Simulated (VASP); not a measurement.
# Cr in VASP: notebook

Cr is run at these levels: LDA; tasks: single point.

Everything below comes from runs of VASP 6.6.1. Logs are shortened: lines on timing, memory, paths and dates and some standing lists are left out, and cuts for length are marked.

### 1 The cell of the first run

The typed cell holds 2 atoms: a = 4.211 Å, b = 4.211 Å, c = 2.741 Å, α = 97.11°, β = 97.11°, γ = 147.00°.

### 2 Single point, LDA (11.91 Å³/atom)

File INCAR:

```
SYSTEM = Cr
ALGO = Normal ; EDIFF = 1E-6
ENCUT = 520 ; GGA = CA
ISIF = 2 ; ISMEAR = -1
LASPH = .TRUE. ; LCHARG = .FALSE.
LREAL = .FALSE. ; LWAVE = .FALSE.
NBANDS = 19 ; NELM = 80
PREC = Accurate ; SIGMA = 0.1
```

File KPOINTS:

```
k-points
0
G
  17 17 15
  0 0 0
```

File POSCAR:

```
Cr
1.0
   -2.8543900603      2.8549607028      1.1958805613
    2.8549607028     -2.8543900603      1.1958805613
    1.7445991511      1.7445991511     -1.1948354284
Cr
2
Direct
    0.0000206302      0.9999793698      1.0000000000
    0.7499793698      0.2500206302      0.5000000000
```

Potentials or basis: VASP PAW LDA potentials, release 64 (Cr_pv).

On the command line:

```console
> cat potpaw_LDA.64/Cr_pv/POTCAR > POTCAR
> mpirun -np 1 vasp_std > vasp.out
```

OUTCAR:

```text
SYSTEM = Cr
   EDIFF = 1E-6
   ENCUT = 520
   GGA = CA
   ISIF = 2
   ISMEAR = -1
   LASPH = .TRUE.
   LREAL = .FALSE.
   NELM = 80
   PREC = Accurate

 ion  position               nearest neighbor table
   1  0.000  1.000  0.000-   2 2.44   2 2.44   2 2.44   2 2.44   2 2.97   2 2.97   2 2.97   2 2.97

   2  0.750  0.250  0.500-   1 2.44   1 2.44   1 2.44   1 2.44   1 2.97   1 2.97   1 2.97   1 2.97

  LATTYP: Found a base centered monoclinic cell.
 ALAT       =     2.3917612587
 B/A-ratio  =     3.3758558686
 C/A-ratio  =     1.1461549026
 COS(beta)  =    -0.4355562323

  Lattice vectors:

 A1 = (  -2.8543900603,   2.8549607028,   1.1958805613)
 A2 = (   2.8549607028,  -2.8543900603,   1.1958805613)
 A3 = (   1.7445991511,   1.7445991511,  -1.1948354284)

Analysis of symmetry for initial positions (statically):
=====================================================================
 Subroutine PRICEL returns:
 Original cell was already a primitive cell.

 Routine SETGRP: Setting up the symmetry group for a
 base centered monoclinic supercell.

 Subroutine GETGRP returns: Found  4 space group operations
 (whereof  2 operations were pure point group operations)
 out of a pool of  4 trial point group operations.

The static configuration has the point symmetry C_2 .
 The point group associated with its full space group is C_2h.

Analysis of symmetry for dynamics (positions and initial velocities):
=====================================================================
 Subroutine PRICEL returns:
 Original cell was already a primitive cell.

 Routine SETGRP: Setting up the symmetry group for a
 base centered monoclinic supercell.

 Subroutine GETGRP returns: Found  4 space group operations
 (whereof  2 operations were pure point group operations)
 out of a pool of  4 trial point group operations.

The dynamic configuration has the point symmetry C_2 .
 The point group associated with its full space group is C_2h.

 Subroutine INISYM returns: Found  4 space group operations
 (whereof  2 operations are pure point group operations),
 and found     1 'primitive' translations

----------------------------------------------------------------------------------------

                                     Primitive cell

  volume of cell :      23.8271

  direct lattice vectors                    reciprocal lattice vectors
[... 81 lines left out ...]
   ISPIN  =      1    spin polarized calculation?
   LNONCOLLINEAR =      F non collinear calculations
   LSORBIT =      F    spin-orbit coupling
   LASPH  =      T    aspherical Exc in radial PAW
   ENCUT  =  520.0 eV  38.22 Ry    6.18 a.u.   7.83  7.83  5.10*2*pi/ulx,y,z
   NELM   =     80;   NELMIN=  2; NELMDL= -5     # of ELM steps
   EDIFF  = 0.1E-05   stopping-criterion for ELM
   LREAL  =      F    real-space projection
   EDIFFG = 0.1E-04   stopping-criterion for IOM
   NSW    =      0    number of steps for IOM
   IBRION =     -1    ionic relax: 0-MD 1-quasi-New 2-CG
   NFREE  =      0    steps in history (QN), initial steepest desc. (CG)
   ISIF   =      2    stress and relaxation
   ISYM   =      2    0-nonsym 1-usesym 2-fastsym
   POTIM  = 0.5000    time-step for ionic-motion
   TEBEG  =    0.0;   TEEND  =   0.0 temperature during run
   PSTRESS=    0.0 pullay stress
   NELECT =      24.0000    total number of electrons
   NUPDOWN=      -1.0000    fix difference up-down
   EMIN   =  10.00;   EMAX   =-10.00  energy-range for DOS
   EFERMI =   0.00;   METHOD = LEGACY
   ISMEAR =    -1;   SIGMA  =   0.10  broadening in eV -4-tet -1-fermi 0-gaus
   EFERMI_NEDOS =   21; number of points for ismear=-14 and -15
   IALGO  =     38    algorithm
   IMIX   =      4    mixing-type and parameters
     AMIX     =   0.40;   BMIX     =  1.00
     AMIX_MAG =   1.60;   BMIX_MAG =  1.00
  volume/ion in A,a.u.               =      11.91        80.40
  Fermi-wavevector in a.u.,A,eV,Ry     =   1.641049  3.101133 36.641055  2.693042
  Thomas-Fermi vector in A             =   2.731585
   LORBIT       =      0    0 simple, 1 ext, 2 COOP (PROOUT), +10 PAW based schemes
   GGA     = CA    functional components
   LHFCALC =     F    Hartree Fock is set to
   AEXX    =    0.0000 exact exchange contribution
   IVDW    =     0    specifies the selected vdW correction
   LEPSILON=     F    determine dielectric tensor
   LRPA    =     F    only Hartree local field effects (RPA)
 non-spin polarized calculation
  energy-cutoff  :      520.00
  volume of cell :       23.83
 maximum number of plane-waves:       660
   NGX = 15   NGY = 15   NGZ = 11

 number of electron      24.0000000 magnetization

 Free energy of the ion-electron system (eV)
  ---------------------------------------------------
  ext. energy  EPLUGINS =         0.00000000
  ---------------------------------------------------
  free energy    TOTEN  =       -20.78228465 eV

  energy without entropy =      -20.72064719  energy(sigma->0) =      -20.75146592

 E-fermi :  10.2027     XC(G=0): -13.7996

 val. band max:       10.2016302573   @ k =  -0.3529   0.0000   0.1333
 cond. band min:      10.2048623108   @ k =  -0.4118   0.2353   0.1333
 fundamental gap:      0.0032320535
 Fermi energy:        10.2027472592

 k-point     1 :       0.0000    0.0000    0.0000
  band No.  band energies     occupation
      1     -32.8441      2.00000
      2     -32.2866      2.00000
      3     -32.0291      2.00000
      4     -31.9140      2.00000
      5     -31.9093      2.00000
      6     -31.8538      2.00000
[... 505 lines left out ...]
      6     -31.8717      2.00000
[... 11 lines left out ...]
     18      13.0354      0.00000
     19      15.7928      0.00000

 [... further k-points ...]

------------------------ aborting loop because EDIFF is reached ----------------------------------------

  FORCE on cell =-STRESS in cart. coord.  units (eV):
  Direction    XX          YY          ZZ          XY          YZ          ZX
  --------------------------------------------------------------------------------------
  -------------------------------------------------------------------------------------
  Total       -2.7918266     -2.7918266     -2.7278993      0.0500071     -0.0051683     -0.0051684
  in kB     -187.7274936   -187.7274936   -183.4289016      3.3625705     -0.3475271     -0.3475338
  external PRESSURE =    -186.2946296 kB  Pullay stress =       0.0000000 kB

 VOLUME and BASIS-vectors are now :
 -----------------------------------------------------------------------------
  energy-cutoff  :      520.00
  volume of cell :       23.83
      direct lattice vectors                 reciprocal lattice vectors
    -2.854390060  2.854960703  1.195880561     0.055575135  0.230726398  0.418033647
     2.854960703 -2.854390060  1.195880561     0.230726398  0.055575135  0.418033647
     1.744599151  1.744599151 -1.194835428     0.286551963  0.286551963 -0.000136735

 POSITION                                       TOTAL-FORCE (eV/Angst)
 -----------------------------------------------------------------------------------
      2.85484     -2.85427      1.19588        -0.000011      0.000011     -0.000000
     -0.55464      2.29980      0.59846         0.000011     -0.000011      0.000000
 -----------------------------------------------------------------------------------
    total drift:                               -0.000000     -0.000000      0.000000

  FREE ENERGIE OF THE ION-ELECTRON SYSTEM (eV)
  ---------------------------------------------------
  free  energy   TOTEN  =       -20.7822846458 eV

  energy  without entropy=      -20.7206471922  energy(sigma->0) =      -20.75146592
```

OSZICAR:

```text
N       E                     dE             d eps       ncg     rms          rms(c)
DAV:   1     0.240534996807E+03    0.24053E+03   -0.13834E+04 43792   0.155E+03
DAV:   2    -0.155365420591E+02   -0.25607E+03   -0.25053E+03 44167   0.439E+02
DAV:   3    -0.239779136141E+02   -0.84414E+01   -0.83010E+01 47338   0.953E+01
DAV:   4    -0.241177125937E+02   -0.13980E+00   -0.13944E+00 58842   0.112E+01
DAV:   5    -0.241202356548E+02   -0.25231E-02   -0.25178E-02 48181   0.139E+00    0.153E+01
DAV:   6    -0.208501492172E+02    0.32701E+01   -0.17082E+01 44751   0.454E+01    0.222E+00
DAV:   7    -0.208088535218E+02    0.41296E-01   -0.31401E-01 46304   0.600E+00    0.116E+00
DAV:   8    -0.207822684016E+02    0.26585E-01   -0.17585E-02 63490   0.159E+00    0.132E-01
DAV:   9    -0.207822804856E+02   -0.12084E-04   -0.15077E-03 47875   0.342E-01    0.573E-02
DAV:  10    -0.207822834357E+02   -0.29501E-05   -0.15678E-04 52644   0.128E-01    0.190E-02
DAV:  11    -0.207822854201E+02   -0.19844E-05   -0.23146E-05 50389   0.469E-02    0.806E-03
DAV:  12    -0.207822846458E+02    0.77426E-06   -0.32297E-06 46761   0.164E-02
   1 F= -.20782285E+02 E0= -.20751466E+02  d E =-.616375E-01
```

stdout:

```text
POSCAR found type information on POSCAR Cr
 POSCAR found :  1 types and       2 ions
 scaLAPACK will be used
 LDA part: xc-table for (Slater(with rela. corr.)+CA(PZ))
 , standard interpolation
 POSCAR, INCAR and KPOINTS ok, starting setup
 FFT: planning ... GRIDC
 FFT: planning ... GRID_SOFT
 FFT: planning ... GRID
 WAVECAR not read
 entering main loop
```

It took 15 min on 1 thread of Oxide Virtual Turin-like, shared host; peak memory 0.46 GiB.

What came out:

| Quantity | Value |
| --- | --- |
| Free energy | -20.7823 eV |
| Pressure | -18.6 GPa |
| Band gap on the k mesh | zero (bands 12 and 13 overlap by 0.89 eV) |

Stress tensor (GPa, compression positive):
```
-18.77   0.34  -0.03
  0.34 -18.77  -0.03
 -0.03  -0.03 -18.34
```

Levels at points of the mesh, in eV from the Fermi level:
```
           k point  band 8  band 9  band 10  band 11  band 12  band 13  band 14  band 15  band 16  band 17
(0.00, 0.00, 0.00)   -4.03   -1.72    -1.50    -0.76     0.40     0.74     0.74     1.48     1.49     1.52
```

Caveat: the cell stands under tension; the run has no spin polarisation. Spin polarisation is off, so any magnetic state and its effect on volume and gap are missing.

### 3 Single point, LDA (12.35 Å³/atom)

This run uses another cell than the first one, of 12.35 Å³/atom.

File INCAR:

```
PREC = Accurate
ENCUT = 520
EDIFF = 1E-6
ISMEAR = -1
SIGMA = 0.1
LREAL = F
LASPH = T
NELM = 60
ALGO = Normal
ISIF = 2
LWAVE = F
LCHARG = T
GGA = CA
LELF = T
LVHAR = T
NBANDS = 19
```

File KPOINTS:

```
regular mesh
0
Gamma
  17 17 15
```

File POSCAR:

```
Cr
1.0
   -2.8892031262      2.8897807285      1.2104659080
    2.8897807285     -2.8892031262      1.2104659080
    1.7658768475      1.7658768475     -1.2094080284
Cr
2
Direct
    0.0000206302      0.9999793698      1.0000000000
    0.7499793698      0.2500206302      0.5000000000
```

Potentials or basis: VASP PAW LDA potentials, release 64 (Cr_pv).

On the command line:

```console
> cat potpaw_LDA.64/Cr_pv/POTCAR > POTCAR
> mpirun -np 1 vasp_std > vasp.out
```

Run time: 17 min. Hardware: 1 thread of Oxide Virtual Turin-like, shared host; peak memory 0.47 GiB.

Results (log left out):

| Item | Value |
| --- | --- |
| Free energy | -20.6609 eV |
| Pressure | -25.4 GPa |
| Band gap on the k mesh | zero (bands 12 and 13 overlap by 0.81 eV) |

Stress tensor (GPa, compression positive):
```
-25.56   0.52  -0.03
  0.52 -25.56  -0.03
 -0.03  -0.03 -25.11
```

Levels at points of the mesh, in eV from the Fermi level:
| k point | band 10 | band 11 | band 12 | band 13 | band 14 | band 15 |
| --- | --- | --- | --- | --- | --- | --- |
| (0.00, 0.00, 0.00) | -1.43 | -0.71 | 0.39 | 0.71 | 0.71 | 1.40 |

Caveat: the cell stands under tension; the run has no spin polarisation. Spin polarisation is off, so any magnetic state and its effect on volume and gap are missing.

### 4 Single point, LDA, collinear spin, ferromagnetic start

This run uses another cell than the first one, of 11.03 Å³/atom.

File INCAR:

```
SYSTEM = Cr
PREC = Accurate ; ENCUT = 520
EDIFF = 1E-6 ; ISMEAR = -1
SIGMA = 0.05 ; LREAL = .False.
LASPH = .True. ; NELM = 150
ALGO = Normal ; ISIF = 2
LWAVE = .False. ; LCHARG = .True.
ISPIN = 2 ; MAGMOM = 1.5 1.5
LORBIT = 11 ; LMAXMIX = 4
LELF = .True. ; LVHAR = .True.
ISYM = 0 ; NBANDS = 23
```

File KPOINTS:

```
Automatic mesh
0
Gamma
  14 14 10
  0 0 0
```

File POSCAR:

```
Cr
1.0
   -1.7000352992      1.6999591993      1.1663824990
    1.6999591993     -1.7000352992      1.1663824990
    2.7803604869      2.7803604869     -1.1665218761
Cr
2
Direct
    0.9999879136      0.0000120864      0.0000000000
    0.7500120864      0.2499879136      0.5000000000
```

On the command line:

```console
> cat potpaw_LDA.64/Cr_pv/POTCAR > POTCAR
> mpirun -np 1 vasp_std > vasp.out
```

Wall time 22 min (1 thread of Oxide Virtual Turin-like, shared host); peak memory 0.65 GiB.

It converged, with:

```
Free energy                                           : -20.8717 eV
Pressure                                              : 0.0 GPa
Band gap on the k mesh                                : zero (filled and empty bands overlap)
Net moment                                            : 0.00 μB per cell
Valence electrons inside the program's atomic spheres : Cr 11.20, 11.21
```

Stress tensor (GPa, compression positive):
```
 0.07 -0.03  0.00
-0.03  0.07  0.00
 0.00  0.00 -0.04
```

Levels at points of the mesh, in eV from the Fermi level:
Spin up:
```tsv
k point	band 10	band 11	band 12	band 13	band 14	band 15
(0.00, 0.00, 0.00)	-1.67	-0.86	0.43	0.78	0.79	1.63
(0.50, 0.00, 0.00)	-1.35	-0.70	0.14	1.45	1.83	2.15
(0.00, 0.50, 0.00)	-1.35	-0.70	0.14	1.45	1.83	2.15
(0.50, 0.50, 0.00)	-2.19	-2.04	-2.04	1.84	1.84	2.40
(0.00, 0.00, 0.50)	-1.69	-1.12	-1.12	0.29	0.29	1.15
(0.50, 0.00, 0.50)	-1.35	-0.70	0.14	1.45	1.83	2.15
(0.00, 0.50, 0.50)	-1.35	-0.70	0.14	1.45	1.83	2.15
(0.50, 0.50, 0.50)	-2.64	0.87	0.87	1.41	1.41	2.37
```
Spin down:
| k point | band 10 | band 11 | band 12 | band 13 | band 14 | band 15 |
| --- | --- | --- | --- | --- | --- | --- |
| (0.00, 0.00, 0.00) | -1.67 | -0.86 | 0.43 | 0.78 | 0.79 | 1.63 |
| (0.50, 0.00, 0.00) | -1.35 | -0.70 | 0.14 | 1.45 | 1.83 | 2.15 |
| (0.00, 0.50, 0.00) | -1.35 | -0.70 | 0.14 | 1.45 | 1.83 | 2.15 |
| (0.50, 0.50, 0.00) | -2.19 | -2.04 | -2.04 | 1.84 | 1.84 | 2.40 |
| (0.00, 0.00, 0.50) | -1.69 | -1.12 | -1.12 | 0.29 | 0.29 | 1.15 |
| (0.50, 0.00, 0.50) | -1.35 | -0.70 | 0.14 | 1.45 | 1.83 | 2.15 |
| (0.00, 0.50, 0.50) | -1.35 | -0.70 | 0.14 | 1.45 | 1.83 | 2.15 |
| (0.50, 0.50, 0.50) | -2.64 | 0.87 | 0.87 | 1.41 | 1.41 | 2.37 |

Caveat: an empty level that is flat over the whole mesh can mark a ghost state of the potentials, or a narrow d or f band; the moments typed at the start vanished in this run.
